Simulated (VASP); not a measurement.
Input of a VASP 6.6.1 run:

INCAR

```
SYSTEM = Sc5S
ALGO     = Normal         ! electronic algorithm
EDIFF    = 1E-6           ! SCF threshold, eV
ENCUT    = 520            ! plane-wave cutoff, eV
GGA      = PE             ! functional
ISIF     = 2              ! what is computed and relaxed
ISMEAR   = 0              ! smearing method
LASPH    = .True.         ! aspherical terms in the spheres
LCHARG   = .False.        ! write CHGCAR
LREAL    = .False.        ! projectors in reciprocal space
LWAVE    = .False.        ! write WAVECAR
NBANDS   = 73             ! bands
NELM     = 60             ! most SCF steps
PREC     = Accurate       ! precision mode
SIGMA    = 0.2            ! smearing width, eV
```

File KPOINTS:

```
k-points
0
Gamma
  6 4 2
  0 0 0
```

File POSCAR:

```
Sc5S
1.0
    1.6981739937     -2.9413236372      0.0000000000
   -5.0945219812     -2.9413236372      0.0000000000
    0.0000000000      0.0000000000    -13.7611787041
Sc S
10 2
Direct
    0.5000000000      0.8333333333      0.1249818119
    1.0000000000      0.3333333333      0.1249818119
    0.5000000000      0.8333333333      0.8750181881
    1.0000000000      0.3333333333      0.8750181881
    0.5000000000      0.5000000000      0.6849622284
    0.0000000000      0.0000000000      0.6849622284
    0.5000000000      0.8333333333      0.5000000000
    1.0000000000      0.3333333333      0.5000000000
    0.5000000000      0.5000000000      0.3150377716
    0.0000000000      0.0000000000      0.3150377716
    0.0000000000      1.0000000000      0.0000000000
    0.5000000000      0.5000000000      0.0000000000
```

Potentials or basis: VASP PAW PBE potentials, release 64 (Sc_sv, S).

The run is started by

```sh
$ cat potpaw_PBE.64/Sc_sv/POTCAR potpaw_PBE.64/S/POTCAR > POTCAR
$ mpirun -np 1 vasp_std > vasp.out
```

Question: Predict the largest force.

Answer: 0.030 eV/Å.

Question: What does it give for the band gap on the k mesh?

Answer: Zero (bands 61 and 62 overlap by 0.73 eV).

Question: Predict the pressure.

Answer: 0.1 GPa.

Forces on the atoms (eV/Å):
```
Sc  -0.002 -0.001 -0.030
Sc  -0.002 -0.001 -0.030
Sc  -0.002 -0.001  0.030
Sc  -0.002 -0.001  0.030
Sc  -0.001 -0.001 -0.020
Sc  -0.001 -0.001 -0.020
Sc   0.003  0.002  0.000
Sc   0.003  0.002  0.000
Sc  -0.001 -0.001  0.020
Sc  -0.001 -0.001  0.020
S    0.004  0.002  0.000
S    0.004  0.002  0.000
```

The PBE single point behind this (12 atoms in its input) needed 25 min of wall time on one MPI rank of Intel Xeon 8259CL. The host was shared with other jobs.
